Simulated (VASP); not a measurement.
Wanted: the native input for a VASP 6.6.1 run.

| Property | Result |
| --- | --- |
| Task | relaxation of cell and atoms |
| Functional | PBEsol |
| Potentials or basis | VASP PAW PBE potentials, release 64 (In_d, As) |
| Cutoff | 500 eV |
| k mesh | 10 × 10 × 10 |
| Occupations | gaussian, width 0.02 eV |
| Spin | no spin polarisation |
| Target pressure | 12.5 GPa |
| Dipole correction | no |
| Further INCAR settings | ALGO = Normal; EDIFF = 1e-07; IBRION = 2; EDIFFG = -0.002; NSW = 100; ISIF = 3 |

The structure of InAs lies in POSCAR:

```
InAs
1.0
    0.0000000000      2.8895657014      2.8895657014
    2.8895657014      0.0000000000      2.8895657014
    2.8895657014      2.8895657014      0.0000000000
In As
1 1
Direct
    0.0000000000      0.0000000000      0.0000000000
    0.2500000000      0.2500000000      0.2500000000
```

These files were run (other wordings do the same):

INCAR

```
PREC = Accurate ; ENCUT = 500
EDIFF = 1E-7 ; ISMEAR = 0
SIGMA = 0.02 ; LREAL = False
LASPH = True ; NELM = 120
ALGO = Normal ; ISIF = 3
LWAVE = False ; LCHARG = False
GGA = PS ; IBRION = 2
NSW = 100 ; EDIFFG = -0.002
PSTRESS = 125.0 ; GGA_COMPAT = False
NELMIN = 4
```

KPOINTS

```
regular mesh
0
Gamma
  10 10 10
```

Potentials or basis: VASP PAW PBE potentials, release 64 (In_d, As).

The run is started by

```sh
$ cat potpaw_PBE.64/In_d/POTCAR potpaw_PBE.64/As/POTCAR > POTCAR
$ mpirun -np 1 vasp_std > vasp.out
```

Results of the run:

```yaml
Relaxed_volume: 24.17 Å³/atom
Relaxed_cell: a = 4.089 Å, b = 4.089 Å, c = 4.089 Å, α = 60.00°, β = 60.00°, γ = 60.00°
Space_group_after_relaxing_to_0.1_Å: F-43m (No. 216)
Energy_change_on_relaxing_the_run_minimises_the_enthalpy: -3.1 meV/atom
Ionic_steps: 3
Pressure_after_relaxing: 12.5 GPa
Band_gap_on_the_k_mesh: 0.40 eV
```

Caveat: the cell is relaxed towards a set pressure, so the run minimises the enthalpy, not the energy; semilocal functionals underestimate gaps, and a narrow one can read as zero; the PAW data sets were made with another functional, which shifts forces and pressure a little; spin-orbit coupling is left out, which moves the levels of the heavy elements.

Wall time 80 s on 1 thread of Intel Xeon 8481C, with other jobs on the host, peak memory 0.19 GiB.
